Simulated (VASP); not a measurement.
Runs of VASP 6.6.1 on TiN. The structure is that of space group Fm-3m (No. 225), or close to it. The cells are those of the table. 

```csv
cell,smearing,gap on the mesh (eV),pressure (GPa),moment (μB)
"a = 3.013 Å, angles 60.0°, 2 atoms",gaussian 0.05 eV,none,-4.2,0.00
"a = 3.032 Å, angles 60.0°, 2 atoms",gaussian 0.05 eV,none,(b),0.00
"a = 2.993 Å, angles 60.0°, 2 atoms",gaussian 0.005 eV,none,1.6,(a)
"a = 2.993 Å, angles 60.0°, 2 atoms",methfessel-paxton 0.025 eV,none,1.6,0.00
"a = 3.061 Å, angles 60.0°, 2 atoms",gaussian 0.05 eV,none,-16.1,0.00
"a = 3.003 Å, angles 60.0°, 2 atoms",gaussian 0.05 eV,none,-1.5,0.00
```

Alike in all rows: task single point; level r2SCAN; potentials or basis VASP PAW PBE potentials, release 64 (Ti_sv, N); spin collinear; k mesh 14 × 14 × 14; cutoff (eV) 520.

Question: Estimate the missing entries.

Answer: (a) 0.01; (b) -9.3.

Caveats: the PAW data sets were made with another functional, which shifts forces and pressure a little; the cell stands under tension (at least some runs).

A gap of «none» marks levels without a gap at the run's occupations.

Timing: 6 timed runs behind this (r2SCAN single point; inputs of 2 atoms) took 3.2 to 6.3 min of wall time each (median 4 min), on one MPI rank of Intel Xeon Platinum 8488C (Sapphire Rapids). Launch command: `mpirun -np 1 vasp_std > vasp.out`. The hosts were shared, so the times are rough.
